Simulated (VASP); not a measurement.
# LiZn3 (Fm-3m) in VASP: notebook

Runs on LiZn3. Level: LDA. Tasks: single point.

All numbers are computed with VASP 6.6.1; they aren't measurements. Logs are shortened: lines on timing, memory, paths and dates and some standing lists are left out, and cuts for length are marked.

## (1) The cell of the first run

Symmetry: Fm-3m, No. 225, cubic system. The conventional cell has a = 6.101 Å, b = 6.101 Å, c = 6.101 Å, α = 90.00°, β = 90.00°, γ = 90.00°. Li (site symmetry m-3m) has 14 Zn at 2.64 to 3.05 Å within 3.5 Å. Within 3.5 Å of Zn (site symmetry -43m) lie 4 Li at 2.64 Å and 10 Zn at 2.64 to 3.05 Å. Within 3.5 Å of Zn (site symmetry m-3m) lie 8 Zn at 2.64 Å and 6 Li at 3.05 Å.

## (2) Single point, LDA

The input, INCAR:

```
ALGO = Normal
EDIFF = 1E-6
ENCUT = 750
GGA_COMPAT = False
ISIF = 2
ISMEAR = -1
LASPH = True
LCHARG = False
LREAL = False
LWAVE = False
NBANDS = 28
NELM = 120
PREC = Accurate
SIGMA = 0.05
```

The input, KPOINTS:

```
k-points
0
Gamma
  7 7 7
```

The input, POSCAR:

```
LiZn3
1.0
    0.0000000000      3.0507354256      3.0507354256
    3.0507354256      0.0000000000      3.0507354256
    3.0507354256      3.0507354256      0.0000000000
Li Zn
1 3
Direct
    0.0000000000      0.0000000000      0.0000000000
    0.2500000000      0.2500000000      0.2500000000
    0.7500000000      0.7500000000      0.7500000000
    0.5000000000      0.5000000000      0.5000000000
```

Potentials or basis: VASP PAW LDA potentials, release 64 (Li_sv, Zn).

The run is started by

```bash
> cat potpaw_LDA.64/Li_sv/POTCAR potpaw_LDA.64/Zn/POTCAR > POTCAR
> mpirun -np 1 vasp_std > vasp.out
```

OUTCAR:

```text
EDIFF = 1E-6
   ENCUT = 750
   ISIF = 2
   ISMEAR = -1
   LASPH = True
   LREAL = False
   NELM = 120
   PREC = Accurate

 ion  position               nearest neighbor table
   1  0.000  0.000  0.000-   2 2.64   3 2.64   3 2.64   3 2.64   3 2.64   2 2.64   2 2.64   2 2.64

   2  0.250  0.250  0.250-   1 2.64   4 2.64   1 2.64   1 2.64   1 2.64   4 2.64   4 2.64   4 2.64

   3  0.750  0.750  0.750-   1 2.64   4 2.64   4 2.64   4 2.64   4 2.64   1 2.64   1 2.64   1 2.64

   4  0.500  0.500  0.500-   2 2.64   3 2.64   2 2.64   2 2.64   2 2.64   3 2.64   3 2.64   3 2.64

  LATTYP: Found a face centered cubic cell.
 ALAT       =     6.1014708512

  Lattice vectors:

 A1 = (   0.0000000000,   3.0507354256,   3.0507354256)
 A2 = (   3.0507354256,   0.0000000000,   3.0507354256)
 A3 = (   3.0507354256,   3.0507354256,   0.0000000000)

Analysis of symmetry for initial positions (statically):
=====================================================================
 Subroutine PRICEL returns:
 Original cell was already a primitive cell.

 Routine SETGRP: Setting up the symmetry group for a
 face centered cubic supercell.

 Subroutine GETGRP returns: Found 48 space group operations
 (whereof 48 operations were pure point group operations)
 out of a pool of 48 trial point group operations.

The static configuration has the point symmetry O_h .

Analysis of symmetry for dynamics (positions and initial velocities):
=====================================================================
 Subroutine PRICEL returns:
 Original cell was already a primitive cell.

 Routine SETGRP: Setting up the symmetry group for a
 face centered cubic supercell.

 Subroutine GETGRP returns: Found 48 space group operations
 (whereof 48 operations were pure point group operations)
 out of a pool of 48 trial point group operations.

The dynamic configuration has the point symmetry O_h .

 Subroutine INISYM returns: Found 48 space group operations
 (whereof 48 operations are pure point group operations),
 and found     1 'primitive' translations

----------------------------------------------------------------------------------------

                                     Primitive cell

  volume of cell :      56.7863

  direct lattice vectors                    reciprocal lattice vectors
     0.000000000  3.050735426  3.050735426    -0.163894907  0.163894907  0.163894907
     3.050735426  0.000000000  3.050735426     0.163894907 -0.163894907  0.163894907
     3.050735426  3.050735426  0.000000000     0.163894907  0.163894907 -0.163894907

  length of vectors
     4.314391414  4.314391414  4.314391414     0.283874307  0.283874307  0.283874307

  position of ions in fractional coordinates (direct lattice)
     0.000000000  0.000000000  0.000000000
     0.250000000  0.250000000  0.250000000
     0.750000000  0.750000000  0.750000000
     0.500000000  0.500000000  0.500000000

  ion indices of the primitive-cell ions
   primitive index   ion index
                 1           1
                 2           2
                 3           3
                 4           4

----------------------------------------------------------------------------------------

 KPOINTS: k-points

Automatic generation of k-mesh.
 Grid dimensions read from file:
 generate k-points for:    7    7    7

 Generating k-lattice:

  Cartesian coordinates                     Fractional coordinates (reciprocal lattice)
    -0.023413558  0.023413558  0.023413558     0.142857143  0.000000000  0.000000000
     0.023413558 -0.023413558  0.023413558     0.000000000  0.142857143  0.000000000
     0.023413558  0.023413558 -0.023413558     0.000000000  0.000000000  0.142857143

  Length of vectors
     0.040553472  0.040553472  0.040553472

  Shift w.r.t. Gamma in fractional coordinates (k-lattice)
     0.000000000  0.000000000  0.000000000

 Subroutine IBZKPT returns following result:
 ===========================================

 Found     20 irreducible k-points:

 Following reciprocal coordinates:
            Coordinates               Weight
  0.000000  0.000000  0.000000      1.000000
  0.142857  0.000000  0.000000      8.000000
  0.285714  0.000000  0.000000      8.000000
  0.428571  0.000000  0.000000      8.000000
  0.142857  0.142857  0.000000      6.000000
  0.285714  0.142857  0.000000     24.000000
[... 12 lines left out ...]
 -0.428571  0.428571  0.142857     24.000000
 -0.285714  0.428571  0.142857     24.000000
   k-points           NKPTS =     20   k-points in BZ     NKDIM =     20   number of bands    NBANDS=     28
   number of dos      NEDOS =    301   number of ions     NIONS =      4
   total plane-waves  NPLWV =  64000
   dimension x,y,z NGX =    40 NGY =   40 NGZ =   40
   dimension x,y,z NGXF=    80 NGYF=   80 NGZF=   80
   ions per type =               1   3
   NGX,Y,Z   is equivalent  to a cutoff of  15.41, 15.41, 15.41 a.u.
   NGXF,Y,Z  is equivalent  to a cutoff of  30.83, 30.83, 30.83 a.u.
 SYSTEM =  unknown system
   PREC   = accura    normal or accurate (medium, high low for compatibility)
   ISTART =      0    job   : 0-new  1-cont  2-samecut
   ICHARG =      2    charge: 1-file 2-atom 10-const
   ISPIN  =      1    spin polarized calculation?
   LNONCOLLINEAR =      F non collinear calculations
   LSORBIT =      F    spin-orbit coupling
   LASPH  =      T    aspherical Exc in radial PAW
   ENCUT  =  750.0 eV  55.12 Ry    7.42 a.u.   9.63  9.63  9.63*2*pi/ulx,y,z
   NELM   =    120;   NELMIN=  2; NELMDL= -5     # of ELM steps
   EDIFF  = 0.1E-05   stopping-criterion for ELM
   LREAL  =      F    real-space projection
   EDIFFG = 0.1E-04   stopping-criterion for IOM
   NSW    =      0    number of steps for IOM
   IBRION =     -1    ionic relax: 0-MD 1-quasi-New 2-CG
   NFREE  =      0    steps in history (QN), initial steepest desc. (CG)
   ISIF   =      2    stress and relaxation
   ISYM   =      2    0-nonsym 1-usesym 2-fastsym
   POTIM  = 0.5000    time-step for ionic-motion
   TEBEG  =    0.0;   TEEND  =   0.0 temperature during run
   PSTRESS=    0.0 pullay stress
   NELECT =      39.0000    total number of electrons
   NUPDOWN=      -1.0000    fix difference up-down
   EMIN   =  10.00;   EMAX   =-10.00  energy-range for DOS
   EFERMI =   0.00;   METHOD = LEGACY
   ISMEAR =    -1;   SIGMA  =   0.05  broadening in eV -4-tet -1-fermi 0-gaus
   EFERMI_NEDOS =   21; number of points for ismear=-14 and -15
   IALGO  =     38    algorithm
   IMIX   =      4    mixing-type and parameters
     AMIX     =   0.40;   BMIX     =  1.00
     AMIX_MAG =   1.60;   BMIX_MAG =  1.00
  volume/ion in A,a.u.               =      14.20        95.80
  Fermi-wavevector in a.u.,A,eV,Ry     =   1.444381  2.729485 28.384978  2.086237
  Thomas-Fermi vector in A             =   2.562683
   LORBIT       =      0    0 simple, 1 ext, 2 COOP (PROOUT), +10 PAW based schemes
   GGA     = CA    functional components
   LHFCALC =     F    Hartree Fock is set to
   AEXX    =    0.0000 exact exchange contribution
   IVDW    =     0    specifies the selected vdW correction
   LEPSILON=     F    determine dielectric tensor
   LRPA    =     F    only Hartree local field effects (RPA)
 non-spin polarized calculation
  energy-cutoff  :      750.00
  volume of cell :       56.79
 maximum number of plane-waves:      2685
   NGX = 19   NGY = 19   NGZ = 19

 number of electron      38.9999993 magnetization

 Free energy of the ion-electron system (eV)
  ---------------------------------------------------
  ext. energy  EPLUGINS =         0.00000000
  ---------------------------------------------------
  free energy    TOTEN  =        -8.30763149 eV

  energy without entropy =       -8.29695348  energy(sigma->0) =       -8.30229248

 E-fermi :   2.6839     XC(G=0): -11.2841

 val. band max:        2.6619347653   @ k =  -0.2857   0.2857   0.0000
 cond. band min:       2.7583442967   @ k =   0.2857   0.1429   0.0000
 fundamental gap:      0.0964095314
 Fermi energy:         2.6838988294

 k-point     1 :       0.0000    0.0000    0.0000
  band No.  band energies     occupation
      1     -42.4254      2.00000
      2      -6.6805      2.00000
      3      -5.3210      2.00000
      4      -5.3210      2.00000
      5      -5.0580      2.00000
      6      -5.0580      2.00000
[... 20 lines left out ...]
     27       8.0393      0.00000
     28       8.1003      0.00000

 k-point     2 :       0.1429    0.0000    0.0000
  band No.  band energies     occupation
      1     -42.4254      2.00000
      2      -6.4595      2.00000
      3      -5.2900      2.00000
      4      -5.2900      2.00000
      5      -5.1525      2.00000
      6      -5.1063      2.00000
[... 20 lines left out ...]
     27       8.7411      0.00000
     28       9.9845      0.00000

 k-point     3 :       0.2857    0.0000    0.0000
  band No.  band energies     occupation
      1     -42.4252      2.00000
      2      -5.8655      2.00000
      3      -5.2027      2.00000
      4      -5.2027      2.00000
      5      -5.1820      2.00000
      6      -5.1472      2.00000
[... 20 lines left out ...]
     27      10.4891      0.00000
     28      13.6318      0.00000

 k-point     4 :       0.4286    0.0000    0.0000
  band No.  band energies     occupation
      1     -42.4250      2.00000
      2      -5.3271      2.00000
      3      -5.1720      2.00000
      4      -5.1720      2.00000
      5      -5.1572      2.00000
      6      -5.0976      2.00000
[... 454 lines left out ...]
     27      12.5483      0.00000
     28      14.8138      0.00000

 k-point    19 :      -0.4286    0.4286    0.1429
  band No.  band energies     occupation
      1     -42.4249      2.00000
      2      -5.3237      2.00000
      3      -5.3084      2.00000
      4      -5.2559      2.00000
      5      -5.1509      2.00000
      6      -4.9931      2.00000
[... 20 lines left out ...]
     27      13.4872      0.00000
     28      14.3162      0.00000

 k-point    20 :      -0.2857    0.4286    0.1429
  band No.  band energies     occupation
      1     -42.4249      2.00000
      2      -5.3323      2.00000
      3      -5.2794      2.00000
      4      -5.1994      2.00000
      5      -5.1451      2.00000
      6      -5.0982      2.00000
[... 20 lines left out ...]
     27      12.8087      0.00000
     28      15.0194      0.00000

------------------------ aborting loop because EDIFF is reached ----------------------------------------

  FORCE on cell =-STRESS in cart. coord.  units (eV):
  Direction    XX          YY          ZZ          XY          YZ          ZX
  --------------------------------------------------------------------------------------
  -------------------------------------------------------------------------------------
  Total       -2.1077792     -2.1077792     -2.1077792     -0.0000000     -0.0000000      0.0000000
  in kB      -59.4691950    -59.4691950    -59.4691950     -0.0000000     -0.0000000      0.0000000
  external PRESSURE =     -59.4691950 kB  Pullay stress =       0.0000000 kB

 VOLUME and BASIS-vectors are now :
 -----------------------------------------------------------------------------
  energy-cutoff  :      750.00
  volume of cell :       56.79
      direct lattice vectors                 reciprocal lattice vectors
     0.000000000  3.050735426  3.050735426    -0.163894907  0.163894907  0.163894907
     3.050735426  0.000000000  3.050735426     0.163894907 -0.163894907  0.163894907
     3.050735426  3.050735426  0.000000000     0.163894907  0.163894907 -0.163894907

 POSITION                                       TOTAL-FORCE (eV/Angst)
 -----------------------------------------------------------------------------------
      0.00000      0.00000      0.00000        -0.000000     -0.000000     -0.000000
      1.52537      1.52537      1.52537        -0.000000     -0.000000     -0.000000
      4.57610      4.57610      4.57610         0.000000      0.000000      0.000000
      3.05074      3.05074      3.05074        -0.000000     -0.000000     -0.000000
 -----------------------------------------------------------------------------------
    total drift:                               -0.000000     -0.000000      0.000000

  FREE ENERGIE OF THE ION-ELECTRON SYSTEM (eV)
  ---------------------------------------------------
  free  energy   TOTEN  =        -8.3076314853 eV

  energy  without entropy=       -8.2969534796  energy(sigma->0) =       -8.30229248
```

It used 47 s of CPU time on 1 thread of Intel Xeon 8481C, with other jobs on the host.

What came out:

```
Free energy            : -8.3076 eV
Pressure               : -5.9 GPa
Band gap on the k mesh : zero (an odd number of electrons rules out a gap without spin polarisation)
```

Levels at points of the mesh, in eV from the Fermi level:
```csv
k point,band 16,band 17,band 18,band 19,band 20,band 21,band 22,band 23,band 24,band 25
"(0.00, 0.00, 0.00)",-7.04,-7.04,2.65,2.65,2.65,2.86,3.42,3.42,3.42,5.36
```

Caveat: the cell stands under tension.

## (3) Single point, LDA

This run uses another cell than the first one, of 13.10 Å³/atom.

The input, INCAR:

```
ALGO = Normal
EDIFF = 1E-6
ENCUT = 750
GGA_COMPAT = F
ISIF = 2
ISMEAR = -1
LASPH = T
LCHARG = T
LELF = T
LREAL = F
LVHAR = T
LWAVE = F
NBANDS = 28
NELM = 120
PREC = Accurate
SIGMA = 0.05
```

KPOINTS is that of step 2.

The input, POSCAR:

```
LiZn3
1.0
    0.0000000000      2.9704153221      2.9704153221
    2.9704153221      0.0000000000      2.9704153221
    2.9704153221      2.9704153221      0.0000000000
Li Zn
1 3
Direct
    0.0000000000      0.0000000000      0.0000000000
    0.2500000000      0.2500000000      0.2500000000
    0.7500000000      0.7500000000      0.7500000000
    0.5000000000      0.5000000000      0.5000000000
```

Potentials or basis: VASP PAW LDA potentials, release 64 (Li_sv, Zn).

The run is started by

```bash
> cat potpaw_LDA.64/Li_sv/POTCAR potpaw_LDA.64/Zn/POTCAR > POTCAR
> mpirun -np 1 vasp_std > vasp.out
```

Run time: 53 s. Hardware: 1 thread of Intel Xeon 8481C, shared host; peak memory 0.21 GiB.

The run converged. Its results:

```
Free energy            : -8.4097 eV
Pressure               : -1.2 GPa
Band gap on the k mesh : zero (an odd number of electrons rules out a gap without spin polarisation)
```

Levels at points of the mesh, in eV from the Fermi level:
```tsv
k point	band 18	band 19	band 20	band 21	band 22	band 23
(0.00, 0.00, 0.00)	2.79	2.79	2.79	3.47	3.61	3.61
```

The gap in the log of VASP goes by the Fermi energy; the results here count the filled bands.